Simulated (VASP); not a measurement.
**CdH: single point with PBE**

CdH:

```xyz
4
Lattice="3.6364 0.0000 0.0000 -1.8182 3.1492 0.0000 0.0000 0.0000 4.7213" Properties=species:S:1:pos:R:3 pbc="T T T"
Cd    0.0000    2.0995    3.5410
Cd    1.8182    1.0497    1.1803
H     0.0000    0.0000    0.0000
H     0.0000    0.0000    2.3606
```

* Program: VASP 6.6.1
* Task: single point
* Functional: PBE
* Potentials or basis: VASP PAW PBE potentials, release 64 (Cd, H)
* Cutoff: 520 eV
* k mesh: 12 × 12 × 10
* Occupations: gaussian, width 0.1 eV
* Spin: no spin polarisation
* Dipole correction: no
* Further INCAR settings: ALGO = Fast; EDIFF = 1e-06; NBANDS = 21

* Pressure: 0.2 GPa
* Band gap on the k mesh: zero (bands 13 and 14 overlap by 5.53 eV)

Levels at points of the mesh, in eV from the Fermi level:
```csv
k point,band 10,band 11,band 12,band 13,band 14,band 15,band 16,band 17
"(0.00, 0.00, 0.00)",-8.38,-8.38,-3.95,0.27,2.86,6.86,7.39,7.39
"(0.50, 0.00, 0.00)",-8.24,-5.99,-3.88,-0.86,2.83,2.92,3.15,3.29
"(0.00, 0.00, 0.50)",-8.45,-7.60,-7.60,3.46,3.46,8.50,8.50,8.56
"(0.50, 0.00, 0.50)",-8.48,-4.16,-4.16,-2.07,-2.07,4.45,4.45,5.55
```

Run time: 3.2 min on 1 thread of Oxide Virtual Turin-like Processor, with other jobs on the host, peak memory 0.21 GiB.
